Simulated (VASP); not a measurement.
# KI2 (C2/c) in VASP: single point with PBEsol

Aim: the single point of KI2 with PBEsol.

Program: VASP 6.6.1. These are calculated values, not measurements. Logs are shortened: lines on timing, memory, paths and dates and some standing lists are left out, and cuts for length are marked.

**1. The cell of the first run**

The structure is monoclinic, space group C2/c (No. 15). Conventional cell: a = 10.955 Å, b = 5.579 Å, c = 10.594 Å, α = 90.00°, β = 118.37°, γ = 90.00°. Within 4.9 Å of K (site symmetry 2) lie 8 I at 3.71 to 3.80 Å. Within 3.3 Å of I (site symmetry 1) lie 1 I at 2.50 Å.

**2. Single point, PBEsol**

The input, INCAR:

```
PREC = Accurate
ENCUT = 520
EDIFF = 1E-7
ISMEAR = 0
SIGMA = 0.0442
LREAL = False
LASPH = True
NELM = 60
ALGO = Normal
ISIF = 2
LWAVE = False
LCHARG = False
GGA = PS
NBANDS = 32
```

The input, KPOINTS:

```
Automatic mesh
0
Gamma
  6 6 6
```

The input, POSCAR:

```
KI2
1.0
    0.0000000000      5.5792280000      0.0000000000
    5.4773270000     -2.7896140000      0.0000000000
   -0.4433580000      2.7896140000     -9.3217880000
K I
2 4
Direct
    0.1446000000      0.7500000000      0.7500000000
    0.8554000000      0.2500000000      0.2500000000
    0.5148000000      0.3000000000      0.9794000000
    0.1942000000      0.2000000000      0.5206000000
    0.4852000000      0.7000000000      0.0206000000
    0.8058000000      0.8000000000      0.4794000000
```

Potentials or basis: VASP PAW PBE potentials, release 64 (K_sv, I).

On the command line:

```
$ cat potpaw_PBE.64/K_sv/POTCAR potpaw_PBE.64/I/POTCAR > POTCAR
$ mpirun -np 1 vasp_std > vasp.out
```

OUTCAR:

```text
PREC = Accurate
   ENCUT = 520
   EDIFF = 1E-7
   ISMEAR = 0
   LREAL = False
   LASPH = True
   NELM = 60
   ISIF = 2
   GGA = PS

 ion  position               nearest neighbor table
   1  0.145  0.750  0.750-
   2  0.855  0.250  0.250-
   3  0.515  0.300  0.979-   5 2.50
   4  0.194  0.200  0.521-   6 2.50
   5  0.485  0.700  0.021-   3 2.50
   6  0.806  0.800  0.479-   4 2.50

  LATTYP: Found a base centered monoclinic cell.
 ALAT       =    10.9546540000
 B/A-ratio  =     0.5093020738
 C/A-ratio  =     0.9670936650
 COS(beta)  =    -0.4751637852

  Lattice vectors:

 A1 = (  -5.4773270000,  -2.7896140000,   0.0000000000)
 A2 = (  -5.4773270000,   2.7896140000,   0.0000000000)
 A3 = (   5.0339690000,   0.0000000000,  -9.3217880000)

Analysis of symmetry for initial positions (statically):
=====================================================================
 Subroutine PRICEL returns:
 Original cell was already a primitive cell.

 Routine SETGRP: Setting up the symmetry group for a
 base centered monoclinic supercell.

 Subroutine GETGRP returns: Found  4 space group operations
 (whereof  2 operations were pure point group operations)
 out of a pool of  4 trial point group operations.

The static configuration has the point symmetry S_2 .
 The point group associated with its full space group is C_2h.

Analysis of symmetry for dynamics (positions and initial velocities):
=====================================================================
 Subroutine PRICEL returns:
 Original cell was already a primitive cell.

 Routine SETGRP: Setting up the symmetry group for a
 base centered monoclinic supercell.

 Subroutine GETGRP returns: Found  4 space group operations
 (whereof  2 operations were pure point group operations)
 out of a pool of  4 trial point group operations.

The dynamic configuration has the point symmetry S_2 .
 The point group associated with its full space group is C_2h.

 Subroutine INISYM returns: Found  4 space group operations
 (whereof  2 operations are pure point group operations),
 and found     1 'primitive' translations

----------------------------------------------------------------------------------------

                                     Primitive cell

  volume of cell :     284.8669

  direct lattice vectors                    reciprocal lattice vectors
     0.000000000  5.579228000  0.000000000     0.091285403  0.179236267  0.049296110
     5.477327000 -2.789614000  0.000000000     0.182570805  0.000000000 -0.008683337
    -0.443358000  2.789614000 -9.321788000     0.000000000  0.000000000 -0.107275557

  length of vectors
     5.579228000  6.146792443  9.740341067     0.207096042  0.182777185  0.107275557

  position of ions in fractional coordinates (direct lattice)
     0.144600000  0.750000000  0.750000000
     0.855400000  0.250000000  0.250000000
     0.514800000  0.300000000  0.979400000
     0.194200000  0.200000000  0.520600000
     0.485200000  0.700000000  0.020600000
     0.805800000  0.800000000  0.479400000

  ion indices of the primitive-cell ions
   primitive index   ion index
                 1           1
                 2           2
                 3           3
                 4           4
                 5           5
                 6           6

----------------------------------------------------------------------------------------

 KPOINTS: Automatic mesh

Automatic generation of k-mesh.
 Grid dimensions read from file:
 generate k-points for:    6    6    6

 Generating k-lattice:

  Cartesian coordinates                     Fractional coordinates (reciprocal lattice)
     0.015214234  0.029872711  0.008216018     0.166666667  0.000000000  0.000000000
     0.030428468  0.000000000 -0.001447223     0.000000000  0.166666667  0.000000000
     0.000000000  0.000000000 -0.017879260     0.000000000  0.000000000  0.166666667

  Length of vectors
     0.034516007  0.030462864  0.017879260

  Shift w.r.t. Gamma in fractional coordinates (k-lattice)
     0.000000000  0.000000000  0.000000000

 Subroutine IBZKPT returns following result:
 ===========================================

 Found     68 irreducible k-points:

 Following reciprocal coordinates:
            Coordinates               Weight
  0.000000  0.000000  0.000000      1.000000
  0.166667  0.000000  0.000000      4.000000
  0.333333  0.000000 -0.000000      4.000000
  0.500000  0.000000  0.000000      2.000000
  0.000000  0.166667 -0.000000      2.000000
  0.166667  0.166667  0.000000      4.000000
[... 16 lines left out ...]
  0.500000  0.000000  0.166667      4.000000
 -0.333333 -0.000000  0.166667      4.000000
 [... further k-points ...]
   k-points           NKPTS =     68   k-points in BZ     NKDIM =     68   number of bands    NBANDS=     32
   number of dos      NEDOS =    301   number of ions     NIONS =      6
   total plane-waves  NPLWV = 145152
   dimension x,y,z NGX =    42 NGY =   48 NGZ =   72
   dimension x,y,z NGXF=    84 NGYF=   96 NGZF=  144
   ions per type =               2   4
   NGX,Y,Z   is equivalent  to a cutoff of  12.51, 12.98, 12.29 a.u.
   NGXF,Y,Z  is equivalent  to a cutoff of  25.03, 25.96, 24.58 a.u.
 SYSTEM =  unknown system
   PREC   = accura    normal or accurate (medium, high low for compatibility)
   ISTART =      0    job   : 0-new  1-cont  2-samecut
   ICHARG =      2    charge: 1-file 2-atom 10-const
   ISPIN  =      1    spin polarized calculation?
   LNONCOLLINEAR =      F non collinear calculations
   LSORBIT =      F    spin-orbit coupling
   LASPH  =      T    aspherical Exc in radial PAW
   ENCUT  =  520.0 eV  38.22 Ry    6.18 a.u.  10.37 11.43 18.11*2*pi/ulx,y,z
   NELM   =     60;   NELMIN=  2; NELMDL= -5     # of ELM steps
   EDIFF  = 0.1E-06   stopping-criterion for ELM
   LREAL  =      F    real-space projection
   EDIFFG = 0.1E-05   stopping-criterion for IOM
   NSW    =      0    number of steps for IOM
   IBRION =     -1    ionic relax: 0-MD 1-quasi-New 2-CG
   NFREE  =      0    steps in history (QN), initial steepest desc. (CG)
   ISIF   =      2    stress and relaxation
   ISYM   =      2    0-nonsym 1-usesym 2-fastsym
   POTIM  = 0.5000    time-step for ionic-motion
   TEBEG  =    0.0;   TEEND  =   0.0 temperature during run
   PSTRESS=    0.0 pullay stress
   NELECT =      46.0000    total number of electrons
   NUPDOWN=      -1.0000    fix difference up-down
   EMIN   =  10.00;   EMAX   =-10.00  energy-range for DOS
   EFERMI =   0.00;   METHOD = LEGACY
   ISMEAR =     0;   SIGMA  =   0.04  broadening in eV -4-tet -1-fermi 0-gaus
   EFERMI_NEDOS =   21; number of points for ismear=-14 and -15
   IALGO  =     38    algorithm
   IMIX   =      4    mixing-type and parameters
     AMIX     =   0.40;   BMIX     =  1.00
     AMIX_MAG =   1.60;   BMIX_MAG =  1.00
  volume/ion in A,a.u.               =      47.48       320.40
  Fermi-wavevector in a.u.,A,eV,Ry     =   0.891484  1.684660 10.813139  0.794743
  Thomas-Fermi vector in A             =   2.013310
   LORBIT       =      0    0 simple, 1 ext, 2 COOP (PROOUT), +10 PAW based schemes
   GGA     = PS    functional components
   LHFCALC =     F    Hartree Fock is set to
   AEXX    =    0.0000 exact exchange contribution
   IVDW    =     0    specifies the selected vdW correction
   LEPSILON=     F    determine dielectric tensor
   LRPA    =     F    only Hartree local field effects (RPA)
 non-spin polarized calculation
 Gauss-broadening in eV      SIGMA  =   0.04
  energy-cutoff  :      520.00
  volume of cell :      284.87
 maximum number of plane-waves:      7702
 NGX is ok and might be reduce to    42

 number of electron      46.0000000 magnetization

 Free energy of the ion-electron system (eV)
  ---------------------------------------------------
  ext. energy  EPLUGINS =         0.00000000
  ---------------------------------------------------
  free energy    TOTEN  =       -11.33677620 eV

  energy without entropy =      -11.33677620  energy(sigma->0) =      -11.33677620

 E-fermi :   2.8033     XC(G=0):  -7.1201

 val. band max:        2.5671921768   @ k =   0.0000   0.3333   0.3333
 cond. band min:       3.4318406124   @ k =   0.0000   0.1667   0.1667
 fundamental gap:      0.8646484356
 Fermi energy:         2.8032583854

 k-point     1 :       0.0000    0.0000    0.0000
  band No.  band energies     occupation
      1     -28.9267      2.00000
      2     -28.9264      2.00000
      3     -13.0747      2.00000
      4     -13.0114      2.00000
      5     -12.4801      2.00000
      6     -12.4698      2.00000
[... 24 lines left out ...]
     31       6.8491      0.00000
     32       6.9066      0.00000

 k-point     2 :       0.1667    0.0000    0.0000
  band No.  band energies     occupation
      1     -28.9266      2.00000
      2     -28.9264      2.00000
      3     -13.0490      2.00000
      4     -13.0093      2.00000
      5     -12.4796      2.00000
      6     -12.4731      2.00000
[... 24 lines left out ...]
     31       6.7792      0.00000
     32       6.9249      0.00000

 k-point     3 :       0.3333    0.0000   -0.0000
  band No.  band energies     occupation
      1     -28.9265      2.00000
      2     -28.9263      2.00000
      3     -13.0346      2.00000
      4     -12.9593      2.00000
      5     -12.4833      2.00000
      6     -12.4788      2.00000
[... 24 lines left out ...]
     31       6.9152      0.00000
     32       7.1582      0.00000

 k-point     4 :       0.5000    0.0000    0.0000
  band No.  band energies     occupation
      1     -28.9264      2.00000
      2     -28.9263      2.00000
      3     -13.0309      2.00000
      4     -12.9282      2.00000
      5     -12.4828      2.00000
      6     -12.4808      2.00000
[... 24 lines left out ...]
     31       6.8202      0.00000
     32       7.3380      0.00000

 k-point     5 :       0.0000    0.1667   -0.0000
  band No.  band energies     occupation
      1     -28.9266      2.00000
      2     -28.9264      2.00000
      3     -13.0465      2.00000
      4     -12.9952      2.00000
      5     -12.4764      2.00000
      6     -12.4717      2.00000
[... 584 lines left out ...]
     31       6.9017      0.00000
     32       6.9166      0.00000

 k-point    22 :       0.3333    0.0000    0.1667
  band No.  band energies     occupation
      1     -28.9265      2.00000
      2     -28.9263      2.00000
      3     -13.0356      2.00000
      4     -12.9580      2.00000
      5     -12.4850      2.00000
      6     -12.4779      2.00000
[... 24 lines left out ...]
     31       6.9010      0.00000
     32       7.0782      0.00000

 k-point    23 :       0.5000    0.0000    0.1667
  band No.  band energies     occupation
      1     -28.9264      2.00000
      2     -28.9263      2.00000
      3     -13.0328      2.00000
      4     -12.9254      2.00000
      5     -12.4860      2.00000
      6     -12.4792      2.00000
[... 24 lines left out ...]
     31       6.8115      0.00000
     32       7.2061      0.00000

 k-point    24 :      -0.3333   -0.0000    0.1667
  band No.  band energies     occupation
      1     -28.9265      2.00000
      2     -28.9264      2.00000
      3     -13.0344      2.00000
      4     -12.9596      2.00000
      5     -12.4820      2.00000
      6     -12.4796      2.00000
[... 24 lines left out ...]
     31       6.9543      0.00000
     32       7.1974      0.00000

 [... further k-points ...]

------------------------ aborting loop because EDIFF is reached ----------------------------------------

  FORCE on cell =-STRESS in cart. coord.  units (eV):
  Direction    XX          YY          ZZ          XY          YZ          ZX
  --------------------------------------------------------------------------------------
  -------------------------------------------------------------------------------------
  Total       26.0085922      5.9286444     -1.6491583      0.0000000      0.0000000     -4.7510314
  in kB      146.2801598     33.3444824     -9.2753632      0.0000000      0.0000000    -26.7212323
  external PRESSURE =      56.7830930 kB  Pullay stress =       0.0000000 kB

 VOLUME and BASIS-vectors are now :
 -----------------------------------------------------------------------------
  energy-cutoff  :      520.00
  volume of cell :      284.87
      direct lattice vectors                 reciprocal lattice vectors
     0.000000000  5.579228000  0.000000000     0.091285403  0.179236267  0.049296110
     5.477327000 -2.789614000  0.000000000     0.182570805  0.000000000 -0.008683337
    -0.443358000  2.789614000 -9.321788000     0.000000000  0.000000000 -0.107275557

 POSITION                                       TOTAL-FORCE (eV/Angst)
 -----------------------------------------------------------------------------------
      3.77548      0.80676     -6.99134        -0.000000      0.073860      0.000000
      1.25849      4.77247     -2.33045        -0.000000     -0.073860      0.000000
      1.20897      4.76745     -9.12976        -6.568678      3.466688      0.687580
      0.86465      1.97784     -4.85292         6.568678      3.466688     -0.687580
      3.82500      0.81178     -0.19203         6.568678     -3.466688     -0.687580
      4.16932      3.60139     -4.46887        -6.568678     -3.466688      0.687580
 -----------------------------------------------------------------------------------
    total drift:                                0.000000     -0.000000      0.000000

  FREE ENERGIE OF THE ION-ELECTRON SYSTEM (eV)
  ---------------------------------------------------
  free  energy   TOTEN  =       -11.3367761987 eV

  energy  without entropy=      -11.3367761987  energy(sigma->0) =      -11.33677620
```

It took 11 min on 1 thread of Intel Xeon (Emerald Rapids), shared host; peak memory 0.72 GiB.

Results:

```yaml
Free_energy: -11.3368 eV
Pressure: 5.7 GPa
Largest_force: 7.459 eV/Å
Band_gap_on_the_k_mesh: zero (bands 23 and 24 overlap by 2.21 eV)
```

Forces on the atoms (eV/Å):
```
K    0.000  0.074  0.000
K    0.000 -0.074  0.000
I   -6.569  3.467  0.688
I    6.569  3.467 -0.688
I    6.569 -3.467 -0.688
I   -6.569 -3.467  0.688
```

Caveat: the stress differs along the axes, from -1 to 15 GPa; the PAW data sets were made with another functional, which shifts forces and pressure a little; spin-orbit coupling is left out, which moves the levels of the heavy elements.

The gap in the log of VASP goes by the Fermi energy; the results here count the filled bands.